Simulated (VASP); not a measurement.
# Hf (C2/m) in VASP: single point with PBEsol+D3(BJ)

Aim: the single point of Hf with PBEsol+D3(BJ).

Program: VASP 6.6.1. These are calculated values, not measurements. Logs are shortened: lines on timing, memory, paths and dates and some standing lists are left out, and cuts for length are marked.

## 1. The cell of the first run

It takes space group C2/m (No. 12, monoclinic). Conventional cell: a = 9.641 Å, b = 4.193 Å, c = 3.208 Å, α = 90.00°, β = 91.24°, γ = 90.00°. Within 4.2 Å of Hf (site symmetry 2/m) lie 4 Hf at 3.21 to 4.19 Å.

## 2. Single point, PBEsol+D3(BJ)

Contents of INCAR:

```
ALGO     = Normal         # electronic algorithm
EDIFF    = 1E-6           # SCF threshold, eV
ENCUT    = 500            # plane-wave cutoff, eV
GGA      = PS             # functional
GGA_COMPAT= False        
ISIF     = 2              # what is computed and relaxed
ISMEAR   = 1              # smearing method
IVDW     = 12             # dispersion correction
LASPH    = True           # aspherical terms in the spheres
LCHARG   = False          # write CHGCAR
LREAL    = False          # projectors in reciprocal space
LWAVE    = False          # write WAVECAR
NBANDS   = 11             # bands
NELM     = 120            # most SCF steps
PREC     = Accurate       # precision mode
SIGMA    = 0.02           # smearing width, eV
```

Contents of KPOINTS:

```
k-points
0
Gamma
  5 5 6
```

Contents of POSCAR:

```
Hf
1.0
    4.8206450000     -2.0963740000      0.0000000000
    4.8206450000      2.0963740000      0.0000000000
   -0.0691770000      0.0000000000      3.2072070000
Hf
1
Direct
    0.0000000000      0.0000000000      0.0000000000
```

Potentials or basis: VASP PAW PBE potentials, release 64 (Hf_pv).

On the command line:

```console
$ cat potpaw_PBE.64/Hf_pv/POTCAR > POTCAR
$ mpirun -np 1 vasp_std > vasp.out
```

OUTCAR:

```text
EDIFF = 1E-6
   ENCUT = 500
   GGA = PS
   ISIF = 2
   ISMEAR = 1
   IVDW = 12
   LASPH = True
   LREAL = False
   NELM = 120
   PREC = Accurate
 IVDW          = 12

 ion  position               nearest neighbor table
   1  0.000  0.000  0.000-

  LATTYP: Found a base centered monoclinic cell.
 ALAT       =     9.6412900000
 B/A-ratio  =     0.4348741714
 C/A-ratio  =     0.3327306782
 COS(beta)  =    -0.0215642189

  Lattice vectors:

 A1 = (   4.8206450000,  -2.0963740000,   0.0000000000)
 A2 = (   4.8206450000,   2.0963740000,   0.0000000000)
 A3 = (  -0.0691770000,   0.0000000000,   3.2072070000)

Analysis of symmetry for initial positions (statically):
=====================================================================
 Subroutine PRICEL returns:
 Original cell was already a primitive cell.

 Routine SETGRP: Setting up the symmetry group for a
 base centered monoclinic supercell.

 Subroutine GETGRP returns: Found  4 space group operations
 (whereof  4 operations were pure point group operations)
 out of a pool of  4 trial point group operations.

The static configuration has the point symmetry C_2h.

Analysis of symmetry for dynamics (positions and initial velocities):
=====================================================================
 Subroutine PRICEL returns:
 Original cell was already a primitive cell.

 Routine SETGRP: Setting up the symmetry group for a
 base centered monoclinic supercell.

 Subroutine GETGRP returns: Found  4 space group operations
 (whereof  4 operations were pure point group operations)
 out of a pool of  4 trial point group operations.

The dynamic configuration has the point symmetry C_2h.

 Subroutine INISYM returns: Found  4 space group operations
 (whereof  4 operations are pure point group operations),
 and found     1 'primitive' translations

----------------------------------------------------------------------------------------

                                     Primitive cell

  volume of cell :      64.8233

  direct lattice vectors                    reciprocal lattice vectors
     4.820645000 -2.096374000  0.000000000     0.103720560 -0.238507060  0.002237173
     4.820645000  2.096374000  0.000000000     0.103720560  0.238507060  0.002237173
    -0.069177000  0.000000000  3.207207000     0.000000000  0.000000000  0.311797773

  length of vectors
     5.256748250  5.256748250  3.207952961     0.260093401  0.260093401  0.311797773

  position of ions in fractional coordinates (direct lattice)
     0.000000000  0.000000000  0.000000000

  ion indices of the primitive-cell ions
   primitive index   ion index
                 1           1

----------------------------------------------------------------------------------------

 KPOINTS: k-points

Automatic generation of k-mesh.
 Grid dimensions read from file:
 generate k-points for:    5    5    6

 Generating k-lattice:

  Cartesian coordinates                     Fractional coordinates (reciprocal lattice)
     0.020744112 -0.047701412  0.000447435     0.200000000  0.000000000  0.000000000
     0.020744112  0.047701412  0.000447435     0.000000000  0.200000000  0.000000000
     0.000000000  0.000000000  0.051966295     0.000000000  0.000000000  0.166666667

  Length of vectors
     0.052018680  0.052018680  0.051966295

  Shift w.r.t. Gamma in fractional coordinates (k-lattice)
     0.000000000  0.000000000  0.000000000

 Subroutine IBZKPT returns following result:
 ===========================================

 Found     48 irreducible k-points:

 Following reciprocal coordinates:
            Coordinates               Weight
  0.000000  0.000000  0.000000      1.000000
  0.200000  0.000000 -0.000000      4.000000
  0.400000 -0.000000  0.000000      4.000000
  0.200000  0.200000 -0.000000      2.000000
  0.400000  0.200000  0.000000      4.000000
 -0.400000  0.200000 -0.000000      4.000000
[... 16 lines left out ...]
 -0.200000 -0.400000  0.166667      4.000000
 -0.200000 -0.200000  0.166667      2.000000
 [... further k-points ...]
   k-points           NKPTS =     48   k-points in BZ     NKDIM =     48   number of bands    NBANDS=     11
   number of dos      NEDOS =    301   number of ions     NIONS =      1
   total plane-waves  NPLWV =  38400
   dimension x,y,z NGX =    40 NGY =   40 NGZ =   24
   dimension x,y,z NGXF=    80 NGYF=   80 NGZF=   48
   ions per type =               1
   NGX,Y,Z   is equivalent  to a cutoff of  12.65, 12.65, 12.44 a.u.
   NGXF,Y,Z  is equivalent  to a cutoff of  25.30, 25.30, 24.88 a.u.
 SYSTEM =  unknown system
   PREC   = accura    normal or accurate (medium, high low for compatibility)
   ISTART =      0    job   : 0-new  1-cont  2-samecut
   ICHARG =      2    charge: 1-file 2-atom 10-const
   ISPIN  =      1    spin polarized calculation?
   LNONCOLLINEAR =      F non collinear calculations
   LSORBIT =      F    spin-orbit coupling
   LASPH  =      T    aspherical Exc in radial PAW
   ENCUT  =  500.0 eV  36.75 Ry    6.06 a.u.   9.58  9.58  5.85*2*pi/ulx,y,z
   NELM   =    120;   NELMIN=  2; NELMDL= -5     # of ELM steps
   EDIFF  = 0.1E-05   stopping-criterion for ELM
   LREAL  =      F    real-space projection
   EDIFFG = 0.1E-04   stopping-criterion for IOM
   NSW    =      0    number of steps for IOM
   IBRION =     -1    ionic relax: 0-MD 1-quasi-New 2-CG
   NFREE  =      0    steps in history (QN), initial steepest desc. (CG)
   ISIF   =      2    stress and relaxation
   ISYM   =      2    0-nonsym 1-usesym 2-fastsym
   POTIM  = 0.5000    time-step for ionic-motion
   TEBEG  =    0.0;   TEEND  =   0.0 temperature during run
   PSTRESS=    0.0 pullay stress
   NELECT =      10.0000    total number of electrons
   NUPDOWN=      -1.0000    fix difference up-down
   EMIN   =  10.00;   EMAX   =-10.00  energy-range for DOS
   EFERMI =   0.00;   METHOD = LEGACY
   ISMEAR =     1;   SIGMA  =   0.02  broadening in eV -4-tet -1-fermi 0-gaus
   EFERMI_NEDOS =   21; number of points for ismear=-14 and -15
   IALGO  =     38    algorithm
   IMIX   =      4    mixing-type and parameters
     AMIX     =   0.40;   BMIX     =  1.00
     AMIX_MAG =   1.60;   BMIX_MAG =  1.00
  volume/ion in A,a.u.               =      64.82       437.45
  Fermi-wavevector in a.u.,A,eV,Ry     =   0.878007  1.659192 10.488675  0.770896
  Thomas-Fermi vector in A             =   1.998034
   LORBIT       =      0    0 simple, 1 ext, 2 COOP (PROOUT), +10 PAW based schemes
   GGA     = PS    functional components
   LHFCALC =     F    Hartree Fock is set to
   AEXX    =    0.0000 exact exchange contribution
   IVDW    =    12    specifies the selected vdW correction
   LEPSILON=     F    determine dielectric tensor
   LRPA    =     F    only Hartree local field effects (RPA)
 non-spin polarized calculation
 Methfessel and Paxton  Order N= 1 SIGMA  =   0.02
  energy-cutoff  :      500.00
  volume of cell :       64.82
 maximum number of plane-waves:      1658
 NGX is ok and might be reduce to    40

 number of electron      10.0000001 magnetization

 Free energy of the ion-electron system (eV)
  ---------------------------------------------------
  ext. energy  EPLUGINS =         0.00000000
  ---------------------------------------------------
  free energy    TOTEN  =        -6.15249180 eV

  energy without entropy =       -6.15256864  energy(sigma->0) =       -6.15251742

 E-fermi :  -0.5610     XC(G=0):  -7.0938

 val. band max:       -0.5731559757   @ k =  -0.4000   0.2000  -0.0000
 cond. band min:      -0.5559378016   @ k =  -0.2000   0.4000   0.3333
 fundamental gap:      0.0172181741
 Fermi energy:        -0.5609517351

 k-point     1 :       0.0000    0.0000    0.0000
  band No.  band energies     occupation
      1     -33.0308      2.00000
      2     -32.8356      2.00000
      3     -32.1978      2.00000
      4      -4.5822      2.00000
      5      -1.2236      2.00000
      6      -0.6071      2.00525
      7       0.4532      0.00000
      8       2.2487      0.00000
      9       2.5469      0.00000
     10       2.9454      0.00000
     11       6.0974      0.00000

 k-point     2 :       0.2000    0.0000   -0.0000
  band No.  band energies     occupation
      1     -33.0305      2.00000
      2     -32.8411      2.00000
      3     -32.1975      2.00000
      4      -4.1989      2.00000
      5      -1.1455      2.00000
      6      -0.4224     -0.00000
      7       0.1316      0.00000
      8       2.2503      0.00000
      9       2.4236      0.00000
     10       2.7991      0.00000
     11       4.2767      0.00000

 k-point     3 :       0.4000   -0.0000    0.0000
  band No.  band energies     occupation
      1     -33.0301      2.00000
      2     -32.8498      2.00000
      3     -32.1970      2.00000
      4      -3.3864      2.00000
      5      -0.9157      2.00000
      6      -0.5184     -0.01043
      7       0.2377      0.00000
      8       1.6598      0.00000
      9       2.2282      0.00000
     10       2.2636      0.00000
     11       2.6480      0.00000

 k-point     4 :       0.2000    0.2000   -0.0000
  band No.  band energies     occupation
      1     -33.0311      2.00000
      2     -32.8356      2.00000
      3     -32.1977      2.00000
      4      -4.4060      2.00000
      5      -1.1976      2.00000
      6      -0.6647      2.00000
      7       0.5393      0.00000
      8       1.8087      0.00000
      9       2.2240      0.00000
     10       2.5445      0.00000
     11       5.7225      0.00000

 k-point     5 :       0.4000    0.2000    0.0000
  band No.  band energies     occupation
      1     -33.0310      2.00000
      2     -32.8411      2.00000
      3     -32.1974      2.00000
      4      -3.9059      2.00000
      5      -1.0746      2.00000
      6      -0.6534      2.00000
      7       0.3801      0.00000
      8       1.3538      0.00000
      9       2.2180      0.00000
     10       2.4213      0.00000
     11       3.8316      0.00000
[... 211 lines left out ...]
 k-point    21 :      -0.2000    0.4000    0.1667
  band No.  band energies     occupation
      1     -33.0224      2.00000
      2     -32.8418      2.00000
      3     -32.2822      2.00000
      4      -2.4134      2.00000
      5      -0.6161      2.00068
      6      -0.5795      2.03142
      7       0.2931      0.00000
      8       0.8183      0.00000
      9       1.3501      0.00000
     10       2.5410      0.00000
     11       3.2054      0.00000

 k-point    22 :      -0.4000   -0.4000    0.1667
  band No.  band energies     occupation
      1     -33.0236      2.00000
      2     -32.8279      2.00000
      3     -32.2832      2.00000
      4      -3.4204      2.00000
      5      -0.7219      2.00000
      6      -0.6700      2.00000
      7       0.5168      0.00000
      8       0.8022      0.00000
      9       1.5305      0.00000
     10       2.0523      0.00000
     11       6.3358      0.00000

 k-point    23 :      -0.2000   -0.4000    0.1667
  band No.  band energies     occupation
      1     -33.0230      2.00000
      2     -32.8332      2.00000
      3     -32.2828      2.00000
      4      -3.2620      2.00000
      5      -0.6412      2.00000
      6      -0.4883     -0.00000
      7       0.5054      0.00000
      8       0.7304      0.00000
      9       1.3412      0.00000
     10       2.6783      0.00000
     11       4.8159      0.00000

 k-point    24 :      -0.2000   -0.2000    0.1667
  band No.  band energies     occupation
      1     -33.0231      2.00000
      2     -32.8278      2.00000
      3     -32.2832      2.00000
      4      -3.8126      2.00000
      5      -0.6917      2.00000
      6      -0.4882     -0.00000
      7       0.6606      0.00000
      8       0.7879      0.00000
      9       1.5590      0.00000
     10       3.0986      0.00000
     11       6.9359      0.00000

 [... further k-points ...]

------------------------ aborting loop because EDIFF is reached ----------------------------------------

 Edisp (eV)   -0.32321

 E8    (eV) :    -0.2443

  FORCE on cell =-STRESS in cart. coord.  units (eV):
  Direction    XX          YY          ZZ          XY          YZ          ZX
  --------------------------------------------------------------------------------------
  -------------------------------------------------------------------------------------
  Total      -2.69389    -4.69480    -5.74311     0.00000     0.00000     0.03153
  in kB     -66.58231  -116.03698  -141.94726     0.00000     0.00000     0.77937
  external pressure =     -108.19 kB  Pullay stress =        0.00 kB

 VOLUME and BASIS-vectors are now :
 -----------------------------------------------------------------------------
  energy-cutoff  :      500.00
  volume of cell :       64.82
      direct lattice vectors                 reciprocal lattice vectors
     4.820645000 -2.096374000  0.000000000     0.103720560 -0.238507060  0.002237173
     4.820645000  2.096374000  0.000000000     0.103720560  0.238507060  0.002237173
    -0.069177000  0.000000000  3.207207000     0.000000000  0.000000000  0.311797773

 POSITION                                       TOTAL-FORCE (eV/Angst)
 -----------------------------------------------------------------------------------
      0.00000      0.00000      0.00000        -0.000000      0.000000      0.000000
 -----------------------------------------------------------------------------------
    total drift:                               -0.000000      0.000000      0.000000

  FREE ENERGIE OF THE ION-ELECTRON SYSTEM (eV)
  ---------------------------------------------------
  free  energy   TOTEN  =        -6.4757059030 eV

  energy  without entropy=       -6.4757827424  energy(sigma->0) =       -6.47573152
```

Wall time 26 s (1 thread of Intel Xeon 8481C, shared host); peak memory 0.2 GiB.

Results:

- Free energy: -6.4757 eV
- Pressure: -10.8 GPa
- Band gap on the k mesh: zero (bands 5 and 6 overlap by 0.57 eV)
- Dispersion energy per atom: -0.323 eV

Stress tensor (GPa, compression positive):
```
 -6.66   0.00   0.08
  0.00 -11.60   0.00
  0.08   0.00 -14.19
```

Caveat: the stress differs along the axes, from -14 to -7 GPa; the PAW data sets were made with another functional, which shifts forces and pressure a little; spin-orbit coupling is left out, which moves the levels of the heavy elements.
